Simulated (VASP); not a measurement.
# Mg8HO8 (a cell with a defect) in VASP: single point with PBEsol

Aim: the single point of Mg8HO8 (a cell with a defect) with PBEsol.

Everything below comes from runs of VASP 6.6.1. Logs are shortened: lines on timing, memory, paths and dates and some standing lists are left out, and cuts for length are marked.

**1. The cell of the first run**

The cell holds a defect, 17 atoms: a = 6.234 Å, b = 6.234 Å, c = 6.234 Å, α = 60.00°, β = 60.00°, γ = 60.00°.

**2. Single point, PBEsol**

Contents of INCAR:

```
SYSTEM = Mg8HO8
PREC     = Accurate       ! precision mode
ENCUT    = 520            ! plane-wave cutoff, eV
EDIFF    = 1E-7           ! SCF threshold, eV
ISMEAR   = 0              ! smearing method
SIGMA    = 0.05           ! smearing width, eV
LREAL    = Auto         
LASPH    = .True.         ! aspherical terms in the spheres
NELM     = 80             ! most SCF steps
ALGO     = Normal         ! electronic algorithm
ISIF     = 2              ! what is computed and relaxed
LWAVE    = .False.        ! write WAVECAR
LCHARG   = .False.        ! write CHGCAR
GGA      = PS             ! functional
NELECT   = 64.0         
NBANDS   = 46             ! bands
```

Contents of KPOINTS:

```
regular mesh
0
Gamma
  2 2 2
  0 0 0
```

Contents of POSCAR:

```
Mg8HO8
1.0
    0.0000000000      4.4080000000      4.4080000000
    4.4080000000      0.0000000000      4.4080000000
    4.4080000000      4.4080000000      0.0000000000
Mg O H
8 8 1
Direct
   -0.0081286298      0.0170027223     -0.0181004991
    0.0124750454      0.0029559891      0.4738695554
    0.0001000454      0.5028480036     -0.0097860708
    0.0302776770      0.4929364791      0.4539582577
    0.4835736162      0.0031273820      0.0026228448
    0.4954826452      0.0089567831      0.4856781987
    0.4632636116      0.4937245917      0.0202323049
    0.5029896779      0.5051108212      0.4938204401
    0.2474536071      0.2497755218      0.2377321915
    0.2561860254      0.2541254537      0.7379078947
    0.2470518376      0.7515128176      0.2378812387
    0.2384412432      0.7626354356      0.7379380672
    0.7473097777      0.2539229809      0.2471428085
    0.7474167423      0.2992808530      0.7378595735
    0.7473349592      0.7625586434      0.2290014746
    0.7464230944      0.7526873866      0.7381567604
    0.7486996370      0.5893130672      0.7390122505
```

Potentials or basis: VASP PAW PBE potentials, release 64 (Mg, O, H).

Launch:

```sh
> cat potpaw_PBE.64/Mg/POTCAR potpaw_PBE.64/O/POTCAR potpaw_PBE.64/H/POTCAR > POTCAR
> mpirun -np 1 vasp_std > vasp.out
```

OUTCAR:

```text
SYSTEM = Mg8HO8
   PREC = Accurate
   ENCUT = 520
   EDIFF = 1E-7
   ISMEAR = 0
   LREAL = Auto
   LASPH = .True.
   NELM = 80
   ISIF = 2
   GGA = PS
   NELECT = 64.0

 ion  position               nearest neighbor table
   1  0.992  0.017  0.982-  14 2.17  12 2.20  15 2.20  10 2.21  13 2.22  11 2.25   3 3.08   5 3.09
                             2 3.09   7 3.11   4 3.11   6 3.12   6 3.12   4 3.14   7 3.14   2 3.15
   2  0.012  0.003  0.474-   9 2.12  11 2.15  12 2.16  13 2.17  16 2.28  14 2.47   5 2.94   4 3.05
                             3 3.07   6 3.07   8 3.08   1 3.09   1 3.15   8 3.16   6 3.17   3 3.17
   3  0.000  0.503  0.990-   9 2.18  12 2.20  15 2.20  10 2.21  13 2.21  16 2.23   7 2.96   4 2.96
                             5 3.07   2 3.07   1 3.08   8 3.12   8 3.12   1 3.15   2 3.17   5 3.17
   4  0.030  0.493  0.454-  17 1.87   9 2.03  11 2.10  14 2.14  15 2.25  10 2.26  16 2.40   7 2.70
                             3 2.96   6 2.96   2 3.05   1 3.11   8 3.12   8 3.13   1 3.14   2 3.19
   5  0.484  0.003  0.003-   9 2.12  11 2.15  15 2.16  10 2.17  16 2.27  14 2.47   2 2.94   7 3.05
                             3 3.07   6 3.07   8 3.09   1 3.09   1 3.15   8 3.15   6 3.17   3 3.17
   6  0.495  0.009  0.486-   9 2.19  13 2.19  10 2.19  15 2.22  12 2.22  16 2.22   4 2.96   7 2.97
                             2 3.07   5 3.07   8 3.09   1 3.12   1 3.12   8 3.14   5 3.17   2 3.17
   7  0.463  0.494  0.020-  17 1.87   9 2.03  11 2.10  14 2.14  12 2.24  13 2.26  16 2.39   4 2.70
                             3 2.96   6 2.97   5 3.05   1 3.11   8 3.12   8 3.13   1 3.14   5 3.19
   8  0.503  0.505  0.494-  14 2.17  10 2.19  13 2.19  12 2.21  15 2.21  11 2.26   2 3.08   5 3.09
                             6 3.09   3 3.12   4 3.12   3 3.12   7 3.12   7 3.13   4 3.13   6 3.14
   9  0.247  0.250  0.238-   4 2.03   7 2.03   5 2.12   2 2.12   3 2.18   6 2.19
  10  0.256  0.254  0.738-   5 2.17   6 2.19   8 2.19   3 2.21   1 2.21   4 2.26
  11  0.247  0.752  0.238-   4 2.10   7 2.10   2 2.15   5 2.15   1 2.25   8 2.26
  12  0.238  0.763  0.738-   2 2.16   3 2.20   1 2.20   8 2.21   6 2.22   7 2.24
  13  0.747  0.254  0.247-   2 2.17   6 2.19   8 2.19   3 2.21   1 2.22   7 2.26
  14  0.747  0.299  0.738-   4 2.14   7 2.14   1 2.17   8 2.17   5 2.47   2 2.47
  15  0.747  0.763  0.229-   5 2.16   3 2.20   1 2.20   8 2.21   6 2.22   4 2.25
  16  0.746  0.753  0.738-  17 1.01   6 2.22   3 2.23   5 2.27   2 2.28   7 2.39   4 2.40
  17  0.749  0.589  0.739-  16 1.01   7 1.87   4 1.87

  LATTYP: Found a face centered cubic cell.
 ALAT       =     8.8160000000

  Lattice vectors:

 A1 = (   0.0000000000,   4.4080000000,   4.4080000000)
 A2 = (   4.4080000000,   0.0000000000,   4.4080000000)
 A3 = (   4.4080000000,   4.4080000000,   0.0000000000)

Analysis of symmetry for initial positions (statically):
=====================================================================
 Subroutine PRICEL returns:
 Original cell was already a primitive cell.

 Routine SETGRP: Setting up the symmetry group for a
 face centered cubic supercell.

[... 147 lines left out ...]
   EFERMI_NEDOS =   21; number of points for ismear=-14 and -15
   IALGO  =     38    algorithm
   IMIX   =      4    mixing-type and parameters
     AMIX     =   0.40;   BMIX     =  1.00
     AMIX_MAG =   1.60;   BMIX_MAG =  1.00
  volume/ion in A,a.u.               =      10.08        68.00
  Fermi-wavevector in a.u.,A,eV,Ry     =   1.179098  2.228172 18.915800  1.390272
  Thomas-Fermi vector in A             =   2.315415
   LORBIT       =      0    0 simple, 1 ext, 2 COOP (PROOUT), +10 PAW based schemes
   GGA     = PS    functional components
   LHFCALC =     F    Hartree Fock is set to
   AEXX    =    0.0000 exact exchange contribution
   IVDW    =     0    specifies the selected vdW correction
   LEPSILON=     F    determine dielectric tensor
   LRPA    =     F    only Hartree local field effects (RPA)
 non-spin polarized calculation
 Gauss-broadening in eV      SIGMA  =   0.05
  energy-cutoff  :      520.00
  volume of cell :      171.30
 maximum number of plane-waves:      4645
 NGX is ok and might be reduce to    48

 number of electron      63.9999995 magnetization

 Free energy of the ion-electron system (eV)
  ---------------------------------------------------
  ext. energy  EPLUGINS =         0.00000000
  ---------------------------------------------------
  free energy    TOTEN  =      -105.21992601 eV

  energy without entropy =     -105.21992601  energy(sigma->0) =     -105.21992601

 E-fermi :   2.5270     XC(G=0): -10.6314

 val. band max:        2.2373535405   @ k =   0.0000   0.0000   0.0000
 cond. band min:       5.4419044653   @ k =   0.0000   0.0000   0.0000
 fundamental gap:      3.2045509248
 Fermi energy:         2.5270423268

 k-point     1 :       0.0000    0.0000    0.0000
  band No.  band energies     occupation
      1     -16.6946      2.00000
      2     -14.2901      2.00000
      3     -13.5656      2.00000
      4     -13.3670      2.00000
      5     -13.0652      2.00000
      6     -13.0596      2.00000
[... 365 lines left out ...]
     43      12.4946      0.00000
     44      12.7825      0.00000
 [bands above 44 left out]

------------------------ aborting loop because EDIFF is reached ----------------------------------------

  FORCE on cell =-STRESS in cart. coord.  units (eV):
  Direction    XX          YY          ZZ          XY          YZ          ZX
  --------------------------------------------------------------------------------------
  -------------------------------------------------------------------------------------
  Total      -19.3632865    -22.7401982    -19.4001930      0.0380982      0.0368798     -4.5344852
  in kB     -181.1068599   -212.6914714   -181.4520498      0.3563366      0.3449406    -42.4115182
  external PRESSURE =    -191.7501270 kB  Pullay stress =       0.0000000 kB

 VOLUME and BASIS-vectors are now :
 -----------------------------------------------------------------------------
  energy-cutoff  :      520.00
  volume of cell :      171.30
      direct lattice vectors                 reciprocal lattice vectors
     0.000000000  4.408000000  4.408000000    -0.113430127  0.113430127  0.113430127
     4.408000000  0.000000000  4.408000000     0.113430127 -0.113430127  0.113430127
     4.408000000  4.408000000  0.000000000     0.113430127  0.113430127 -0.113430127

 POSITION                                       TOTAL-FORCE (eV/Angst)
 -----------------------------------------------------------------------------------
      4.40316      8.70038      4.44712         0.009209      0.022467     -0.019876
      2.10185      2.14381      0.06802        -0.015780     -0.023938     -0.023068
      6.58142      4.36530      2.21699         0.017926      0.002064     -0.013466
      4.17391      2.13451      2.30633        -0.017687     -0.010954      0.004546
      0.02535      2.14315      2.14538        -0.019003     -0.003487     -0.023945
      2.18035      4.32496      2.22357        -0.028684     -0.020552     -0.015181
[... 9 lines left out ...]
      6.57164      6.54403      6.60808         0.087654      0.017729      0.109155
      5.85526      6.55783      5.89796         0.062749      0.000362      0.057744
 -----------------------------------------------------------------------------------
    total drift:                               -0.011127     -0.000444     -0.000908

  FREE ENERGIE OF THE ION-ELECTRON SYSTEM (eV)
  ---------------------------------------------------
  free  energy   TOTEN  =      -105.2199260056 eV

  energy  without entropy=     -105.2199260056  energy(sigma->0) =     -105.21992601
```

OSZICAR:

```text
N       E                     dE             d eps       ncg     rms          rms(c)
DAV:   1     0.326874628593E+03    0.32687E+03   -0.30750E+04   736   0.125E+03
DAV:   2    -0.885059219931E+02   -0.41538E+03   -0.40293E+03   924   0.265E+02
DAV:   3    -0.115316682758E+03   -0.26811E+02   -0.26661E+02   900   0.720E+01
DAV:   4    -0.115557517805E+03   -0.24084E+00   -0.24035E+00   888   0.760E+00
DAV:   5    -0.115559696689E+03   -0.21789E-02   -0.21780E-02   890   0.710E-01    0.182E+01
DAV:   6    -0.105576509988E+03    0.99832E+01   -0.40763E+01   872   0.278E+01    0.670E+00
DAV:   7    -0.105369686331E+03    0.20682E+00   -0.10245E+00   880   0.498E+00    0.395E+00
DAV:   8    -0.105233971346E+03    0.13571E+00   -0.39757E-01   904   0.411E+00    0.940E-01
DAV:   9    -0.105219906758E+03    0.14065E-01   -0.28953E-02   944   0.102E+00    0.341E-01
DAV:  10    -0.105219880104E+03    0.26655E-04   -0.12758E-02   880   0.534E-01    0.144E-01
DAV:  11    -0.105219915880E+03   -0.35776E-04   -0.10267E-03   944   0.203E-01    0.484E-02
DAV:  12    -0.105219930600E+03   -0.14720E-04   -0.15285E-04   920   0.724E-02    0.196E-02
DAV:  13    -0.105219926843E+03    0.37570E-05   -0.64181E-05   888   0.464E-02    0.794E-03
DAV:  14    -0.105219926776E+03    0.67183E-07   -0.10514E-05   922   0.183E-02    0.635E-03
DAV:  15    -0.105219926023E+03    0.75210E-06   -0.35401E-06   888   0.953E-03    0.112E-03
DAV:  16    -0.105219926006E+03    0.17832E-07   -0.30085E-07   786   0.281E-03
   1 F= -.10521993E+03 E0= -.10521993E+03  d E =-.931747E-17
```

stdout:

```text
POSCAR found type information on POSCAR MgO H
 POSCAR found :  3 types and      17 ions
 scaLAPACK will be used
 -----------------------------------------------------------------------------
|                                                                             |
|                                                                             |
|     You enforced a specific xc type in the INCAR file but a different       |
|     I HOPE YOU KNOW WHAT YOU ARE DOING!                                     |
|                                                                             |
 -----------------------------------------------------------------------------

 LDA part: xc-table for (Slater+PW92), standard interpolation
 POSCAR, INCAR and KPOINTS ok, starting setup
 FFT: planning ... GRIDC
 FFT: planning ... GRID_SOFT
 FFT: planning ... GRID
 WAVECAR not read
 entering main loop
 the old and the new charge density differ
 old charge density:    65.00000 new   64.00000
    0.182E+01
```

It took 3.1 min on 1 thread of AMD EPYC 7R43 (Zen 3), shared host; peak memory 0.3 GiB.

Results:

```
Free energy   : -105.2199 eV
Largest force : 0.141 eV/Å
```

Forces in eV/Å, atoms in the order of the input:
```
Mg   0.009  0.022 -0.020
Mg  -0.016 -0.024 -0.023
Mg   0.018  0.002 -0.013
Mg  -0.018 -0.011  0.005
Mg  -0.019 -0.003 -0.024
Mg  -0.029 -0.021 -0.015
Mg   0.005  0.013 -0.024
Mg  -0.014 -0.025  0.012
O   -0.020  0.006 -0.016
O    0.000 -0.009 -0.017
O   -0.020  0.003 -0.017
O   -0.003  0.009  0.003
O   -0.021 -0.010  0.003
O   -0.026  0.016 -0.026
O    0.003  0.013  0.005
O    0.088  0.018  0.109
H    0.063  0.000  0.058
```

Levels at points of the mesh, in eV from the Fermi level:
```csv
k point,band 30,band 31,band 32,band 33,band 34,band 35
"(0.00, 0.00, 0.00)",-0.35,-0.32,-0.29,2.91,5.78,6.62
"(0.50, 0.00, 0.00)",-0.54,-0.51,-0.49,4.87,5.52,7.47
"(0.00, 0.50, 0.00)",-0.54,-0.50,-0.45,5.34,5.46,7.63
"(0.00, 0.00, 0.50)",-0.54,-0.53,-0.48,4.87,5.52,7.47
"(0.50, 0.50, 0.50)",-0.54,-0.51,-0.45,5.34,5.46,7.63
"(0.50, 0.50, 0.00)",-0.76,-0.71,-0.62,6.11,6.19,7.38
"(0.00, 0.50, 0.50)",-0.76,-0.71,-0.62,6.11,6.19,7.38
"(0.50, 0.00, 0.50)",-0.66,-0.58,-0.51,5.60,6.42,7.24
```

Caveat: the k points lie up to 0.62 Å⁻¹ apart; the cell carries a net charge on a neutralising background, which shifts energy and pressure; the cell is charged against a uniform background, so pressure and absolute levels hang on convention; the PAW data sets were made with another functional, which shifts forces and pressure a little.
